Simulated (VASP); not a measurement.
Write the native input for VASP 6.6.1 that does the following.

* Task: relaxation of cell and atoms
* Functional: PBE
* Potentials or basis: VASP PAW PBE potentials, release 64 (Ru_pv, S)
* Cutoff: 600 eV
* k mesh: 4 × 4 × 4
* Occupations: fermi-dirac, width 0.02 eV
* Spin: no spin polarisation
* Dipole correction: no
* Further INCAR settings: ALGO = Normal; EDIFF = 1e-06; IBRION = 2; EDIFFG = -0.005; NSW = 80; ISIF = 3

The structure of RuS2 lies in POSCAR:

```
RuS2
1.0
    5.6306097200      0.0000000000      0.0000000000
    0.0000000000      5.6306097200      0.0000000000
    0.0000000000      0.0000000000      5.6306097200
Ru S
4 8
Direct
    0.0000000000      0.5000000000      0.5000000000
    0.5000000000      0.5000000000      0.0000000000
    0.5000000000      0.0000000000      0.5000000000
    0.0000000000      0.0000000000      0.0000000000
    0.3882041700      0.1117958300      0.8882041700
    0.1117958300      0.8882041700      0.3882041700
    0.8882041700      0.3882041700      0.1117958300
    0.6117958300      0.6117958300      0.6117958300
    0.3882041700      0.3882041700      0.3882041700
    0.1117958300      0.6117958300      0.8882041700
    0.8882041700      0.1117958300      0.6117958300
    0.6117958300      0.8882041700      0.1117958300
```

One way to write it, as run:

INCAR

```
SYSTEM = RuS2
PREC = Accurate ; ENCUT = 600
EDIFF = 1E-6 ; ISMEAR = -1
SIGMA = 0.02 ; LREAL = .FALSE.
LASPH = .TRUE. ; NELM = 60
ALGO = Normal ; ISIF = 3
LWAVE = .FALSE. ; LCHARG = .FALSE.
GGA = PE ; IBRION = 2
NSW = 80 ; EDIFFG = -0.005
```

KPOINTS

```
regular mesh
0
G
  4 4 4
  0 0 0
```

Potentials or basis: VASP PAW PBE potentials, release 64 (Ru_pv, S).

Command:

```bash
$ cat potpaw_PBE.64/Ru_pv/POTCAR potpaw_PBE.64/S/POTCAR > POTCAR
$ mpirun -np 1 vasp_std > vasp.out
```

Results of the run:

* Relaxed volume: 15.00 Å³/atom
* Relaxed cell: a = 5.646 Å, b = 5.646 Å, c = 5.646 Å, α = 90.00°, β = 90.00°, γ = 90.00°
* Space group after relaxing (to 0.1 Å): Pa-3 (No. 205)
* Energy gained by relaxing: 1.3 meV/atom
* Ionic steps: 5
* Pressure after relaxing: 0.0 GPa
* Band gap on the k mesh: 0.62 eV (least direct gap 0.84 eV)

Run time: 9.8 min on 1 thread of Intel Xeon 8481C, with other jobs on the host, peak memory 0.4 GiB.
